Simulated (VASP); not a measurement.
# Na2GaOsC6N6 (Fm-3m) in VASP: further runs

The runs below take Na2GaOsC6N6 through single point, with PBE.

All numbers are computed with VASP 6.6.1; they aren't measurements. Logs are shortened: lines on timing, memory, paths and dates and some standing lists are left out, and cuts for length are marked.

## 1. The cell of the first run

Symmetry: Fm-3m, No. 225, cubic system. Conventional cell: a = 10.466 Å, b = 10.466 Å, c = 10.466 Å, α = 90.00°, β = 90.00°, γ = 90.00°. Within 4.9 Å of Na (site symmetry -43m) lie 12 N at 3.75 Å and 12 C at 3.75 Å and 4 Ga at 4.53 Å and 4 Os at 4.53 Å. Ga (site symmetry m-3m) has 6 N at 2.04 Å within 2.7 Å. Os (site symmetry m-3m) has 6 C at 2.02 Å within 2.7 Å. C (site symmetry 4mm) has 1 N at 1.18 Å within 1.6 Å. N (site symmetry 4mm) has 1 C at 1.18 Å within 1.6 Å.

## 2. Single point, PBE

INCAR

```
ALGO = Normal
EDIFF = 1E-7
ENCUT = 520
GGA = PE
ISIF = 2
ISMEAR = 0
LASPH = True
LCHARG = True
LELF = True
LREAL = Auto
LVHAR = True
LWAVE = False
NBANDS = 58
NELM = 100
PREC = Accurate
SIGMA = 0.1
```

KPOINTS

```
k-points
0
Gamma
  6 6 6
```

POSCAR

```
Na2GaOsC6N6
1.0
    0.0000000000      5.2328233035      5.2328233035
    5.2328233035      0.0000000000      5.2328233035
    5.2328233035      5.2328233035      0.0000000000
Na Ga Os C N
2 1 1 6 6
Direct
    0.2500000000      0.2500000000      0.2500000000
    0.7500000000      0.7500000000      0.7500000000
    0.5000000000      0.5000000000      0.5000000000
    0.0000000000      0.0000000000      0.0000000000
    0.8068916650      0.1931083350      0.1931083350
    0.1931083350      0.8068916650      0.1931083350
    0.1931083350      0.1931083350      0.8068916650
    0.1931083350      0.8068916650      0.8068916650
    0.8068916650      0.1931083350      0.8068916650
    0.8068916650      0.8068916650      0.1931083350
    0.6945986019      0.3054013981      0.3054013981
    0.3054013981      0.6945986019      0.3054013981
    0.3054013981      0.3054013981      0.6945986019
    0.3054013981      0.6945986019      0.6945986019
    0.6945986019      0.3054013981      0.6945986019
    0.6945986019      0.6945986019      0.3054013981
```

Potentials or basis: VASP PAW PBE potentials, release 64 (Na_pv, Ga_d, Os, C, N).

The run is started by

```bash
$ cat potpaw_PBE.64/Na_pv/POTCAR potpaw_PBE.64/Ga_d/POTCAR potpaw_PBE.64/Os/POTCAR potpaw_PBE.64/C/POTCAR potpaw_PBE.64/N/POTCAR > POTCAR
$ mpirun -np 1 vasp_std > vasp.out
```

OUTCAR:

```text
EDIFF = 1E-7
   ENCUT = 520
   GGA = PE
   ISIF = 2
   ISMEAR = 0
   LASPH = True
   LREAL = Auto
   NELM = 100
   PREC = Accurate

 ion  position               nearest neighbor table
   1  0.250  0.250  0.250-
   2  0.750  0.750  0.750-
   3  0.500  0.500  0.500-  11 2.04  12 2.04  13 2.04  14 2.04  15 2.04  16 2.04
   4  0.000  0.000  0.000-   5 2.02   6 2.02   7 2.02   8 2.02   9 2.02  10 2.02
   5  0.807  0.193  0.193-  11 1.18   4 2.02
   6  0.193  0.807  0.193-  12 1.18   4 2.02
   7  0.193  0.193  0.807-  13 1.18   4 2.02
   8  0.193  0.807  0.807-  14 1.18   4 2.02
   9  0.807  0.193  0.807-  15 1.18   4 2.02
  10  0.807  0.807  0.193-  16 1.18   4 2.02
  11  0.695  0.305  0.305-   5 1.18   3 2.04
  12  0.305  0.695  0.305-   6 1.18   3 2.04
  13  0.305  0.305  0.695-   7 1.18   3 2.04
  14  0.305  0.695  0.695-   8 1.18   3 2.04
  15  0.695  0.305  0.695-   9 1.18   3 2.04
  16  0.695  0.695  0.305-  10 1.18   3 2.04

  LATTYP: Found a face centered cubic cell.
 ALAT       =    10.4656466070

  Lattice vectors:

 A1 = (   0.0000000000,   5.2328233035,   5.2328233035)
 A2 = (   5.2328233035,   0.0000000000,   5.2328233035)
 A3 = (   5.2328233035,   5.2328233035,   0.0000000000)

Analysis of symmetry for initial positions (statically):
=====================================================================
 Subroutine PRICEL returns:
 Original cell was already a primitive cell.

 Routine SETGRP: Setting up the symmetry group for a
 face centered cubic supercell.

 Subroutine GETGRP returns: Found 48 space group operations
 (whereof 48 operations were pure point group operations)
 out of a pool of 48 trial point group operations.

The static configuration has the point symmetry O_h .

Analysis of symmetry for dynamics (positions and initial velocities):
=====================================================================
 Subroutine PRICEL returns:
 Original cell was already a primitive cell.

 Routine SETGRP: Setting up the symmetry group for a
 face centered cubic supercell.

 Subroutine GETGRP returns: Found 48 space group operations
 (whereof 48 operations were pure point group operations)
 out of a pool of 48 trial point group operations.

The dynamic configuration has the point symmetry O_h .

 Subroutine INISYM returns: Found 48 space group operations
 (whereof 48 operations are pure point group operations),
 and found     1 'primitive' translations

----------------------------------------------------------------------------------------

                                     Primitive cell

  volume of cell :     286.5749

  direct lattice vectors                    reciprocal lattice vectors
     0.000000000  5.232823304  5.232823304    -0.095550713  0.095550713  0.095550713
     5.232823304  0.000000000  5.232823304     0.095550713 -0.095550713  0.095550713
     5.232823304  5.232823304  0.000000000     0.095550713  0.095550713 -0.095550713

  length of vectors
     7.400329685  7.400329685  7.400329685     0.165498690  0.165498690  0.165498690

  position of ions in fractional coordinates (direct lattice)
     0.250000000  0.250000000  0.250000000
     0.750000000  0.750000000  0.750000000
     0.500000000  0.500000000  0.500000000
     0.000000000  0.000000000  0.000000000
     0.806891665  0.193108335  0.193108335
     0.193108335  0.806891665  0.193108335
[... 8 lines left out ...]
     0.694598602  0.305401398  0.694598602
     0.694598602  0.694598602  0.305401398

  ion indices of the primitive-cell ions
   primitive index   ion index
                 1           1
                 2           2
                 3           3
                 4           4
                 5           5
                 6           6
[... 8 lines left out ...]
                15          15
                16          16

----------------------------------------------------------------------------------------

 KPOINTS: k-points

Automatic generation of k-mesh.
 Grid dimensions read from file:
 generate k-points for:    6    6    6

 Generating k-lattice:

  Cartesian coordinates                     Fractional coordinates (reciprocal lattice)
    -0.015925119  0.015925119  0.015925119     0.166666667  0.000000000  0.000000000
     0.015925119 -0.015925119  0.015925119     0.000000000  0.166666667  0.000000000
     0.015925119  0.015925119 -0.015925119     0.000000000  0.000000000  0.166666667

  Length of vectors
     0.027583115  0.027583115  0.027583115

  Shift w.r.t. Gamma in fractional coordinates (k-lattice)
     0.000000000  0.000000000  0.000000000

 Subroutine IBZKPT returns following result:
 ===========================================

 Found     16 irreducible k-points:

 Following reciprocal coordinates:
            Coordinates               Weight
  0.000000  0.000000  0.000000      1.000000
  0.166667  0.000000  0.000000      8.000000
  0.333333  0.000000  0.000000      8.000000
  0.500000  0.000000  0.000000      4.000000
  0.166667  0.166667  0.000000      6.000000
  0.333333  0.166667  0.000000     24.000000
[... 8 lines left out ...]
 -0.333333  0.333333  0.166667     24.000000
 -0.333333  0.500000  0.166667     12.000000
   k-points           NKPTS =     16   k-points in BZ     NKDIM =     16   number of bands    NBANDS=     58
   number of dos      NEDOS =    301   number of ions     NIONS =     16
   total plane-waves  NPLWV = 175616
   dimension x,y,z NGX =    56 NGY =   56 NGZ =   56
   dimension x,y,z NGXF=   112 NGYF=  112 NGZF=  112
   ions per type =               2   1   1   6   6
   NGX,Y,Z   is equivalent  to a cutoff of  12.58, 12.58, 12.58 a.u.
   NGXF,Y,Z  is equivalent  to a cutoff of  25.16, 25.16, 25.16 a.u.
 SYSTEM =  unknown system
   PREC   = accura    normal or accurate (medium, high low for compatibility)
   ISTART =      0    job   : 0-new  1-cont  2-samecut
   ICHARG =      2    charge: 1-file 2-atom 10-const
   ISPIN  =      1    spin polarized calculation?
   LNONCOLLINEAR =      F non collinear calculations
   LSORBIT =      F    spin-orbit coupling
   LASPH  =      T    aspherical Exc in radial PAW
   ENCUT  =  520.0 eV  38.22 Ry    6.18 a.u.  13.76 13.76 13.76*2*pi/ulx,y,z
   NELM   =    100;   NELMIN=  2; NELMDL= -5     # of ELM steps
   EDIFF  = 0.1E-06   stopping-criterion for ELM
   LREAL  =      T    real-space projection
   EDIFFG = 0.1E-05   stopping-criterion for IOM
   NSW    =      0    number of steps for IOM
   IBRION =     -1    ionic relax: 0-MD 1-quasi-New 2-CG
   NFREE  =      0    steps in history (QN), initial steepest desc. (CG)
   ISIF   =      2    stress and relaxation
   ISYM   =      2    0-nonsym 1-usesym 2-fastsym
   POTIM  = 0.5000    time-step for ionic-motion
   TEBEG  =    0.0;   TEEND  =   0.0 temperature during run
   PSTRESS=    0.0 pullay stress
   NELECT =      89.0000    total number of electrons
   NUPDOWN=      -1.0000    fix difference up-down
   EMIN   =  10.00;   EMAX   =-10.00  energy-range for DOS
   EFERMI =   0.00;   METHOD = LEGACY
   ISMEAR =     0;   SIGMA  =   0.10  broadening in eV -4-tet -1-fermi 0-gaus
   EFERMI_NEDOS =   21; number of points for ismear=-14 and -15
   IALGO  =     38    algorithm
   IMIX   =      4    mixing-type and parameters
     AMIX     =   0.40;   BMIX     =  1.00
     AMIX_MAG =   1.60;   BMIX_MAG =  1.00
  volume/ion in A,a.u.               =      17.91       120.87
  Fermi-wavevector in a.u.,A,eV,Ry     =   1.108644  2.095033 16.722804  1.229091
  Thomas-Fermi vector in A             =   2.245174
   LORBIT       =      0    0 simple, 1 ext, 2 COOP (PROOUT), +10 PAW based schemes
   GGA     = PE    functional components
   LHFCALC =     F    Hartree Fock is set to
   AEXX    =    0.0000 exact exchange contribution
   IVDW    =     0    specifies the selected vdW correction
   LEPSILON=     F    determine dielectric tensor
   LRPA    =     F    only Hartree local field effects (RPA)
 non-spin polarized calculation
 Gauss-broadening in eV      SIGMA  =   0.10
  energy-cutoff  :      520.00
  volume of cell :      286.57
 maximum number of plane-waves:      7768
   NGX = 27   NGY = 27   NGZ = 27

 number of electron      89.0000025 magnetization

 Free energy of the ion-electron system (eV)
  ---------------------------------------------------
  ext. energy  EPLUGINS =         0.00000000
  ---------------------------------------------------
  free energy    TOTEN  =      -120.41879944 eV

  energy without entropy =     -120.40188586  energy(sigma->0) =     -120.41034265

 E-fermi :   3.3310     XC(G=0):  -7.8851

 val. band max:        3.3241563472   @ k =   0.5000   0.0000   0.0000
 cond. band min:       3.3756483058   @ k =   0.5000   0.1667   0.0000
 fundamental gap:      0.0514919587
 Fermi energy:         3.3310269897

 k-point     1 :       0.0000    0.0000    0.0000
  band No.  band energies     occupation
      1     -23.6776      2.00000
      2     -23.6776      2.00000
      3     -23.6776      2.00000
      4     -23.6774      2.00000
      5     -23.6774      2.00000
      6     -23.6774      2.00000
[... 48 lines left out ...]
     55       5.0811      0.00000
     56       5.5832      0.00000

 k-point     2 :       0.1667    0.0000    0.0000
  band No.  band energies     occupation
      1     -23.6776      2.00000
      2     -23.6776      2.00000
      3     -23.6776      2.00000
      4     -23.6774      2.00000
      5     -23.6774      2.00000
      6     -23.6774      2.00000
[... 48 lines left out ...]
     55       5.3690      0.00000
     56       5.6238      0.00000

 k-point     3 :       0.3333    0.0000    0.0000
  band No.  band energies     occupation
      1     -23.6776      2.00000
      2     -23.6776      2.00000
      3     -23.6775      2.00000
      4     -23.6775      2.00000
      5     -23.6774      2.00000
      6     -23.6774      2.00000
[... 700 lines left out ...]
 k-point    15 :      -0.3333    0.3333    0.1667
  band No.  band energies     occupation
      1     -23.6776      2.00000
      2     -23.6776      2.00000
      3     -23.6775      2.00000
      4     -23.6775      2.00000
      5     -23.6774      2.00000
      6     -23.6774      2.00000
[... 48 lines left out ...]
     55       5.5033      0.00000
     56       5.5966      0.00000

 k-point    16 :      -0.3333    0.5000    0.1667
  band No.  band energies     occupation
      1     -23.6777      2.00000
      2     -23.6777      2.00000
      3     -23.6776      2.00000
      4     -23.6774      2.00000
      5     -23.6774      2.00000
      6     -23.6773      2.00000
[... 48 lines left out ...]
     55       5.2216      0.00000
     56       5.5005      0.00000
 [bands above 56 left out]

------------------------ aborting loop because EDIFF is reached ----------------------------------------

  FORCE on cell =-STRESS in cart. coord.  units (eV):
  Direction    XX          YY          ZZ          XY          YZ          ZX
  --------------------------------------------------------------------------------------
  -------------------------------------------------------------------------------------
  Total        0.9327019      0.9327019      0.9327019      0.0000000     -0.0000000     -0.0000000
  in kB        5.2145308      5.2145308      5.2145308      0.0000000     -0.0000000     -0.0000000
  external PRESSURE =       5.2145308 kB  Pullay stress =       0.0000000 kB

 VOLUME and BASIS-vectors are now :
 -----------------------------------------------------------------------------
  energy-cutoff  :      520.00
  volume of cell :      286.57
      direct lattice vectors                 reciprocal lattice vectors
     0.000000000  5.232823304  5.232823304    -0.095550713  0.095550713  0.095550713
     5.232823304  0.000000000  5.232823304     0.095550713 -0.095550713  0.095550713
     5.232823304  5.232823304  0.000000000     0.095550713  0.095550713 -0.095550713

 POSITION                                       TOTAL-FORCE (eV/Angst)
 -----------------------------------------------------------------------------------
      2.61641      2.61641      2.61641        -0.000000      0.000000     -0.000000
      7.84923      7.84923      7.84923        -0.000000      0.000000      0.000000
      5.23282      5.23282      5.23282        -0.000000      0.000000      0.000000
      0.00000      0.00000      0.00000        -0.000000      0.000000     -0.000000
      2.02100      5.23282      5.23282        -0.260554      0.000000      0.000000
      5.23282      2.02100      5.23282        -0.000000     -0.260554      0.000000
[... 8 lines left out ...]
      5.23282      7.26942      5.23282        -0.000000     -0.312868      0.000000
      5.23282      5.23282      7.26942        -0.000000      0.000000     -0.312868
 -----------------------------------------------------------------------------------
    total drift:                                0.000000      0.000000      0.000000

  FREE ENERGIE OF THE ION-ELECTRON SYSTEM (eV)
  ---------------------------------------------------
  free  energy   TOTEN  =      -120.4187994362 eV

  energy  without entropy=     -120.4018858619  energy(sigma->0) =     -120.41034265
```

Wall time 21 min (1 thread of Intel Xeon 8259CL, shared host); peak memory 0.54 GiB.

What came out:

- Free energy: -120.4188 eV
- Pressure: 0.5 GPa
- Largest force: 0.313 eV/Å
- Band gap on the k mesh: zero (an odd number of electrons rules out a gap without spin polarisation)

Forces on the atoms (eV/Å):
```
Na   0.000  0.000  0.000
Na   0.000  0.000  0.000
Ga   0.000  0.000  0.000
Os   0.000  0.000  0.000
C   -0.261  0.000  0.000
C    0.000 -0.261  0.000
C    0.000  0.000 -0.261
C    0.261  0.000  0.000
C    0.000  0.261  0.000
C    0.000  0.000  0.261
N    0.313  0.000  0.000
N    0.000  0.313  0.000
N    0.000  0.000  0.313
N   -0.313  0.000  0.000
N    0.000 -0.313  0.000
N    0.000  0.000 -0.313
```

Caveat: spin-orbit coupling is left out, which moves the levels of the heavy elements; an odd number of electrons without spin polarisation forces a metal; a magnetic or distorted state may lie lower.

[end of part 1 of 2]

The gap in the log of VASP goes by the Fermi energy; the results here count the filled bands.